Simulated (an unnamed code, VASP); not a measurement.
## Ni3Pt: VASP beside the unnamed code

```
CELL_PARAMETERS angstrom
3.62457 0.00000 0.00000
0.00000 3.62457 0.00000
0.00000 0.00000 3.62457
ATOMIC_POSITIONS crystal
Ni 0.50000 0.00000 0.50000
Ni 0.00000 0.50000 0.50000
Ni 0.50000 0.50000 0.00000
Pt 0.00000 0.00000 0.00000
```

Alike in both runs: task single point; functional LDA; k mesh 9 × 9 × 9; occupations fermi-dirac, width 0.05 eV; collinear spin.

```csv
,VASP,unnamed code
version,VASP 6.6.1,unnamed code
potentials or method,"VASP PAW LDA potentials, release 64 (Ni, Pt)","PAW with the unnamed code's default frozen-core files, scalar-relativistic"
plane-wave cutoff (eV),520,420
valence electrons in the cell,40,72
```

The unnamed code gave:

* pressure (GPa): -11.7
* net moment per atom (μB): 0.57
* size of the moment on the site where the two differ most (μB): 0.67

Task: What did VASP give for the same quantities?

Result: Pressure (GPa): -11.5; net moment per atom (μB): 0.54; size of the moment on the site where the two differ most (μB): 0.62.

LDA's correlation is that of Perdew and Zunger in VASP and of Perdew and Wang (1992) in the unnamed code. Site moments also hang on the region over which each program counts them. VASP's potentials hold 40 valence electrons a cell and the unnamed code's 72, so a difference there can come from the potentials and not from the codes. The unnamed code's warnings: seeded moment not kept.

Neither program's run includes spin-orbit coupling.

Run times:

|  | VASP | unnamed code |
| --- | --- | --- |
| wall time | not given | 16 s |
| run on | 1 core | 2 threads |
| processor | Intel Xeon Platinum 8488C (Sapphire Rapids) | Intel Xeon Platinum 8581C (Emerald Rapids) |
| launch command | `mpirun -np 1 vasp_std > vasp.out` | `dft run input.yaml --threads 2 --pin off --max-ram 6144MiB --backend cpu --events-out ev --progress --plain --runs-dir out` |

Each time is that of a single run on a shared host, so it is rough. A time includes anything else that the run computed. The unnamed code was a development build. These times show the scale of the cost.
